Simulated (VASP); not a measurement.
# LiSc2F8 (P4/mmm) in VASP: single point with PBE

Aim: the single point of LiSc2F8 with PBE.

Everything below comes from runs of VASP 6.6.1. Logs are shortened: lines on timing, memory, paths and dates and some standing lists are left out, and cuts for length are marked.

### 1 The cell of the first run

It takes space group P4/mmm (No. 123, tetragonal). Conventional cell: a = 5.030 Å, b = 5.030 Å, c = 5.275 Å, α = 90.00°, β = 90.00°, γ = 90.00°. Li (site symmetry 4/mmm) has 8 F at 2.26 Å within 3.0 Å. Sc (site symmetry mmm) has 8 F at 2.15 Å within 2.8 Å. F (site symmetry m) has 2 Sc at 2.15 Å and 1 Li at 2.26 Å and 6 F at 2.41 to 2.87 Å within 2.9 Å.

### 2 Single point, PBE

INCAR

```
PREC = Accurate
ENCUT = 520
EDIFF = 1E-6
ISMEAR = 0
SIGMA = 0.1
LREAL = False
LASPH = True
NELM = 100
ALGO = Normal
ISIF = 2
LWAVE = False
LCHARG = False
GGA = PE
NBANDS = 52
```

KPOINTS

```
regular mesh
0
Gamma
  8 8 8
```

POSCAR

```
LiSc2F8
1.0
    5.0298595550      0.0000000000      0.0000000000
    0.0000000000      5.0298595550      0.0000000000
    0.0000000000      0.0000000000      5.2748077688
Li Sc F
1 2 8
Direct
    0.0000000000      0.0000000000      0.5000000000
    0.0000000000      0.5000000000      0.0000000000
    0.5000000000      0.0000000000      0.0000000000
    0.2451330625      0.2451330625      0.2281015548
    0.7548669375      0.7548669375      0.2281015548
    0.7548669375      0.2451330625      0.7718984452
    0.2451330625      0.7548669375      0.7718984452
    0.2451330625      0.2451330625      0.7718984452
    0.7548669375      0.7548669375      0.7718984452
    0.7548669375      0.2451330625      0.2281015548
    0.2451330625      0.7548669375      0.2281015548
```

Potentials or basis: VASP PAW PBE potentials, release 64 (Li_sv, Sc_sv, F).

On the command line:

```
cat potpaw_PBE.64/Li_sv/POTCAR potpaw_PBE.64/Sc_sv/POTCAR potpaw_PBE.64/F/POTCAR > POTCAR
mpirun -np 1 vasp_std > vasp.out
```

OUTCAR:

```text
PREC = Accurate
   ENCUT = 520
   EDIFF = 1E-6
   ISMEAR = 0
   LREAL = False
   LASPH = True
   NELM = 100
   ISIF = 2
   GGA = PE

 ion  position               nearest neighbor table
   1  0.000  0.000  0.500-
   2  0.000  0.500  0.000-   4 2.15   5 2.15   6 2.15   7 2.15   8 2.15   9 2.15  10 2.15  11 2.15

   3  0.500  0.000  0.000-   4 2.15   5 2.15   6 2.15   7 2.15   8 2.15   9 2.15  10 2.15  11 2.15

   4  0.245  0.245  0.228-   2 2.15   3 2.15
   5  0.755  0.755  0.228-   2 2.15   3 2.15
   6  0.755  0.245  0.772-   2 2.15   3 2.15
   7  0.245  0.755  0.772-   2 2.15   3 2.15
   8  0.245  0.245  0.772-   2 2.15   3 2.15
   9  0.755  0.755  0.772-   2 2.15   3 2.15
  10  0.755  0.245  0.228-   2 2.15   3 2.15
  11  0.245  0.755  0.228-   2 2.15   3 2.15

  LATTYP: Found a simple tetragonal cell.
 ALAT       =     5.0298595550
 C/A-ratio  =     1.0486988178

  Lattice vectors:

 A1 = (   5.0298595550,   0.0000000000,   0.0000000000)
 A2 = (   0.0000000000,   5.0298595550,   0.0000000000)
 A3 = (   0.0000000000,   0.0000000000,   5.2748077688)

Analysis of symmetry for initial positions (statically):
=====================================================================
 Subroutine PRICEL returns:
 Original cell was already a primitive cell.

 Routine SETGRP: Setting up the symmetry group for a
 simple tetragonal supercell.

 Subroutine GETGRP returns: Found 16 space group operations
 (whereof 16 operations were pure point group operations)
 out of a pool of 16 trial point group operations.

The static configuration has the point symmetry D_4h.

Analysis of symmetry for dynamics (positions and initial velocities):
=====================================================================
 Subroutine PRICEL returns:
 Original cell was already a primitive cell.

 Routine SETGRP: Setting up the symmetry group for a
 simple tetragonal supercell.

 Subroutine GETGRP returns: Found 16 space group operations
 (whereof 16 operations were pure point group operations)
 out of a pool of 16 trial point group operations.

The dynamic configuration has the point symmetry D_4h.

 Subroutine INISYM returns: Found 16 space group operations
 (whereof 16 operations are pure point group operations),
 and found     1 'primitive' translations

----------------------------------------------------------------------------------------

                                     Primitive cell

  volume of cell :     133.4499

  direct lattice vectors                    reciprocal lattice vectors
     5.029859555  0.000000000  0.000000000     0.198812708  0.000000000  0.000000000
     0.000000000  5.029859555  0.000000000     0.000000000  0.198812708  0.000000000
     0.000000000  0.000000000  5.274807769     0.000000000  0.000000000  0.189580368

  length of vectors
     5.029859555  5.029859555  5.274807769     0.198812708  0.198812708  0.189580368

  position of ions in fractional coordinates (direct lattice)
     0.000000000  0.000000000  0.500000000
     0.000000000  0.500000000  0.000000000
     0.500000000  0.000000000  0.000000000
     0.245133063  0.245133063  0.228101555
     0.754866937  0.754866937  0.228101555
     0.754866937  0.245133063  0.771898445
     0.245133063  0.754866937  0.771898445
     0.245133063  0.245133063  0.771898445
     0.754866937  0.754866937  0.771898445
     0.754866937  0.245133063  0.228101555
     0.245133063  0.754866937  0.228101555

  ion indices of the primitive-cell ions
   primitive index   ion index
                 1           1
                 2           2
                 3           3
                 4           4
                 5           5
                 6           6
                 7           7
                 8           8
                 9           9
                10          10
                11          11

----------------------------------------------------------------------------------------

 KPOINTS: regular mesh

Automatic generation of k-mesh.
 Grid dimensions read from file:
 generate k-points for:    8    8    8

 Generating k-lattice:

  Cartesian coordinates                     Fractional coordinates (reciprocal lattice)
     0.024851589  0.000000000  0.000000000     0.125000000  0.000000000  0.000000000
     0.000000000  0.024851589  0.000000000     0.000000000  0.125000000  0.000000000
     0.000000000  0.000000000  0.023697546     0.000000000  0.000000000  0.125000000

  Length of vectors
     0.024851589  0.024851589  0.023697546

  Shift w.r.t. Gamma in fractional coordinates (k-lattice)
     0.000000000  0.000000000  0.000000000

 Subroutine IBZKPT returns following result:
 ===========================================

 Found     75 irreducible k-points:

 Following reciprocal coordinates:
            Coordinates               Weight
  0.000000  0.000000  0.000000      1.000000
  0.125000  0.000000  0.000000      4.000000
  0.250000  0.000000  0.000000      4.000000
  0.375000  0.000000  0.000000      4.000000
  0.500000  0.000000  0.000000      2.000000
  0.125000  0.125000  0.000000      4.000000
[... 16 lines left out ...]
  0.375000  0.125000  0.125000     16.000000
  0.500000  0.125000  0.125000      8.000000
 [... further k-points ...]
   k-points           NKPTS =     75   k-points in BZ     NKDIM =     75   number of bands    NBANDS=     52
   number of dos      NEDOS =    301   number of ions     NIONS =     11
   total plane-waves  NPLWV =  64000
   dimension x,y,z NGX =    40 NGY =   40 NGZ =   40
   dimension x,y,z NGXF=    80 NGYF=   80 NGZF=   80
   ions per type =               1   2   8
   NGX,Y,Z   is equivalent  to a cutoff of  13.22, 13.22, 12.61 a.u.
   NGXF,Y,Z  is equivalent  to a cutoff of  26.44, 26.44, 25.21 a.u.
 SYSTEM =  unknown system
   PREC   = accura    normal or accurate (medium, high low for compatibility)
   ISTART =      0    job   : 0-new  1-cont  2-samecut
   ICHARG =      2    charge: 1-file 2-atom 10-const
   ISPIN  =      1    spin polarized calculation?
   LNONCOLLINEAR =      F non collinear calculations
   LSORBIT =      F    spin-orbit coupling
   LASPH  =      T    aspherical Exc in radial PAW
   ENCUT  =  520.0 eV  38.22 Ry    6.18 a.u.   9.35  9.35  9.81*2*pi/ulx,y,z
   NELM   =    100;   NELMIN=  2; NELMDL= -5     # of ELM steps
   EDIFF  = 0.1E-05   stopping-criterion for ELM
   LREAL  =      F    real-space projection
   EDIFFG = 0.1E-04   stopping-criterion for IOM
   NSW    =      0    number of steps for IOM
   IBRION =     -1    ionic relax: 0-MD 1-quasi-New 2-CG
   NFREE  =      0    steps in history (QN), initial steepest desc. (CG)
   ISIF   =      2    stress and relaxation
   ISYM   =      2    0-nonsym 1-usesym 2-fastsym
   POTIM  = 0.5000    time-step for ionic-motion
   TEBEG  =    0.0;   TEEND  =   0.0 temperature during run
   PSTRESS=    0.0 pullay stress
   NELECT =      81.0000    total number of electrons
   NUPDOWN=      -1.0000    fix difference up-down
   EMIN   =  10.00;   EMAX   =-10.00  energy-range for DOS
   EFERMI =   0.00;   METHOD = LEGACY
   ISMEAR =     0;   SIGMA  =   0.10  broadening in eV -4-tet -1-fermi 0-gaus
   EFERMI_NEDOS =   21; number of points for ismear=-14 and -15
   IALGO  =     38    algorithm
   IMIX   =      4    mixing-type and parameters
     AMIX     =   0.40;   BMIX     =  1.00
     AMIX_MAG =   1.60;   BMIX_MAG =  1.00
  volume/ion in A,a.u.               =      12.13        81.87
  Fermi-wavevector in a.u.,A,eV,Ry     =   1.386108  2.619364 26.140809  1.921295
  Thomas-Fermi vector in A             =   2.510455
   LORBIT       =      0    0 simple, 1 ext, 2 COOP (PROOUT), +10 PAW based schemes
   GGA     = PE    functional components
   LHFCALC =     F    Hartree Fock is set to
   AEXX    =    0.0000 exact exchange contribution
   IVDW    =     0    specifies the selected vdW correction
   LEPSILON=     F    determine dielectric tensor
   LRPA    =     F    only Hartree local field effects (RPA)
 non-spin polarized calculation
 Gauss-broadening in eV      SIGMA  =   0.10
  energy-cutoff  :      520.00
  volume of cell :      133.45
 maximum number of plane-waves:      3620
 NGX is ok and might be reduce to    40

 number of electron      80.9999979 magnetization

 Free energy of the ion-electron system (eV)
  ---------------------------------------------------
  ext. energy  EPLUGINS =         0.00000000
  ---------------------------------------------------
  free energy    TOTEN  =       -64.52488769 eV

  energy without entropy =      -64.49604488  energy(sigma->0) =      -64.51046628

 E-fermi :  -1.6993     XC(G=0):  -9.4678

 val. band max:       -1.7011673073   @ k =   0.3750   0.1250   0.0000
 cond. band min:      -1.6911602408   @ k =   0.3750   0.0000   0.5000
 fundamental gap:      0.0100070665
 Fermi energy:        -1.6993280800

 k-point     1 :       0.0000    0.0000    0.0000
  band No.  band energies     occupation
      1     -48.6756      2.00000
      2     -48.6535      2.00000
      3     -43.5101      2.00000
      4     -27.5733      2.00000
      5     -27.5733      2.00000
      6     -27.4813      2.00000
[... 44 lines left out ...]
     51       6.2606      0.00000
     52       6.6685      0.00000

 k-point     2 :       0.1250    0.0000    0.0000
  band No.  band energies     occupation
      1     -48.6748      2.00000
      2     -48.6543      2.00000
      3     -43.5101      2.00000
      4     -27.5616      2.00000
      5     -27.5602      2.00000
      6     -27.4723      2.00000
[... 44 lines left out ...]
     51       6.2330      0.00000
     52       6.8103      0.00000

 k-point     3 :       0.2500    0.0000    0.0000
  band No.  band energies     occupation
      1     -48.6724      2.00000
      2     -48.6567      2.00000
      3     -43.5101      2.00000
      4     -27.5274      2.00000
      5     -27.5228      2.00000
      6     -27.4466      2.00000
[... 44 lines left out ...]
     51       6.1488      0.00000
     52       7.2043      0.00000
[... 1046 lines left out ...]
 k-point    23 :       0.3750    0.1250    0.1250
  band No.  band energies     occupation
      1     -48.6684      2.00000
      2     -48.6606      2.00000
      3     -43.5101      2.00000
      4     -27.5304      2.00000
      5     -27.4060      2.00000
      6     -27.4044      2.00000
[... 44 lines left out ...]
     51       6.0805      0.00000
     52       8.0509      0.00000

 k-point    24 :       0.5000    0.1250    0.1250
  band No.  band energies     occupation
      1     -48.6645      2.00000
      2     -48.6645      2.00000
      3     -43.5101      2.00000
      4     -27.4849      2.00000
      5     -27.4645      2.00000
      6     -27.3626      2.00000
[... 44 lines left out ...]
     51       5.9338      0.00000
     52       8.6472      0.00000

 [... further k-points ...]

------------------------ aborting loop because EDIFF is reached ----------------------------------------

  FORCE on cell =-STRESS in cart. coord.  units (eV):
  Direction    XX          YY          ZZ          XY          YZ          ZX
  --------------------------------------------------------------------------------------
  -------------------------------------------------------------------------------------
  Total        0.3349514      0.3349514      0.1424290      0.0000000     -0.0000000      0.0000000
  in kB        4.0213695      4.0213695      1.7099783      0.0000000     -0.0000000      0.0000000
  external PRESSURE =       3.2509057 kB  Pullay stress =       0.0000000 kB

 VOLUME and BASIS-vectors are now :
 -----------------------------------------------------------------------------
  energy-cutoff  :      520.00
  volume of cell :      133.45
      direct lattice vectors                 reciprocal lattice vectors
     5.029859555  0.000000000  0.000000000     0.198812708  0.000000000  0.000000000
     0.000000000  5.029859555  0.000000000     0.000000000  0.198812708  0.000000000
     0.000000000  0.000000000  5.274807769     0.000000000  0.000000000  0.189580368

 POSITION                                       TOTAL-FORCE (eV/Angst)
 -----------------------------------------------------------------------------------
      0.00000      0.00000      2.63740         0.000000      0.000000      0.000000
      0.00000      2.51493      0.00000         0.000000      0.000000      0.000000
      2.51493      0.00000      0.00000         0.000000      0.000000      0.000000
      1.23298      1.23298      1.20319        -0.003061     -0.003061      0.047305
      3.79687      3.79687      1.20319         0.003061      0.003061      0.047305
      3.79687      1.23298      4.07162         0.003061     -0.003061     -0.047305
      1.23298      3.79687      4.07162        -0.003061      0.003061     -0.047305
      1.23298      1.23298      4.07162        -0.003061     -0.003061     -0.047305
      3.79687      3.79687      4.07162         0.003061      0.003061     -0.047305
      3.79687      1.23298      1.20319         0.003061     -0.003061      0.047305
      1.23298      3.79687      1.20319        -0.003061      0.003061      0.047305
 -----------------------------------------------------------------------------------
    total drift:                               -0.000000      0.000000     -0.000000

  FREE ENERGIE OF THE ION-ELECTRON SYSTEM (eV)
  ---------------------------------------------------
  free  energy   TOTEN  =       -64.5248876859 eV

  energy  without entropy=      -64.4960448776  energy(sigma->0) =      -64.51046628
```

It took 17 min on 1 thread of Intel Xeon 8481C, shared host; peak memory 0.51 GiB.

Results:

```
Free energy            : -64.5249 eV
Largest force          : 0.048 eV/Å
Band gap on the k mesh : zero (an odd number of electrons rules out a gap without spin polarisation)
```

Forces in eV/Å, atoms in the order of the input:
```
Li   0.000  0.000  0.000
Sc   0.000  0.000  0.000
Sc   0.000  0.000  0.000
F   -0.003 -0.003  0.047
F    0.003  0.003  0.047
F    0.003 -0.003 -0.047
F   -0.003  0.003 -0.047
F   -0.003 -0.003 -0.047
F    0.003  0.003 -0.047
F    0.003 -0.003  0.047
F   -0.003  0.003  0.047
```

Levels at points of the mesh, in eV from the Fermi level:
```tsv
k point	band 39	band 40	band 41	band 42	band 43	band 44
(0.00, 0.00, 0.00)	-0.04	0.07	0.32	5.72	5.78	5.93
(0.50, 0.00, 0.00)	-0.20	-0.02	-0.02	5.89	5.92	5.95
(0.50, 0.50, 0.00)	-0.42	-0.25	-0.25	5.72	5.72	6.05
(0.00, 0.00, 0.50)	-0.36	0.11	0.27	5.79	5.79	5.99
(0.50, 0.00, 0.50)	-0.26	-0.12	-0.07	5.93	5.96	5.99
(0.50, 0.50, 0.50)	-1.06	-0.85	-0.85	5.80	5.80	6.06
```

Caveat: the cutoff is under 1.25 times the usual one of these potentials, so pressure, stress and relaxed cells hold a basis-set (Pulay) error; an odd number of electrons without spin polarisation forces a metal; a magnetic or distorted state may lie lower.
